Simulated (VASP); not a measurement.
A run of VASP 6.6.1:

POSCAR

```
GaN
1.0
    3.1832819022      0.0000000000      0.0000000000
   -1.5916409511      2.7568029947      0.0000000000
    0.0000000000      0.0000000000      5.1838121585
Ga N
2 2
Direct
    0.6666666667      0.3333333333      0.4991055083
    0.3333333333      0.6666666667      0.9991055083
    0.6666666667      0.3333333333      0.8758944917
    0.3333333333      0.6666666667      0.3758944917
```

The input INCAR.step1:

```
ALGO = Normal
EDIFF = 1E-5
ENCUT = 660
GGA = PE
GGA_COMPAT = F
ISMEAR = 0
LASPH = T
LCHARG = F
LREAL = F
LWAVE = T
NBANDS = 26
NELM = 120
PREC = Accurate
SIGMA = 0.02
```

Contents of INCAR.step2:

```
ALGO = Normal
EDIFF = 1E-6
ENCUT = 660
GGA_COMPAT = F
ISIF = 2
ISMEAR = 0
ISTART = 1
LASPH = T
LCHARG = F
LMIXTAU = T
LREAL = F
LWAVE = F
METAGGA = R2SCAN
NBANDS = 26
NELM = 120
PREC = Accurate
SIGMA = 0.02
```

Contents of KPOINTS:

```
k-points
0
Gamma
  9 9 6
```

Potentials or basis: VASP PAW PBE potentials, release 64 (Ga_d, N).

Run with:

```sh
$ cat potpaw_PBE.64/Ga_d/POTCAR potpaw_PBE.64/N/POTCAR > POTCAR
$ cp INCAR.step1 INCAR
$ mpirun -np 1 vasp_std > vasp.out
$ cp INCAR.step2 INCAR
$ mpirun -np 1 vasp_std > vasp.out
```

Hardware: 1 thread of Intel(R) Xeon(R) Processor (Emerald Rapids), with other jobs on the host.

Q: Estimate the wall time of this run.

A: It took 5.9 min on 1 thread of Intel(R) Xeon(R) Processor (Emerald Rapids), with other jobs on the host, peak memory 0.24 GiB. Counts: k points 48.
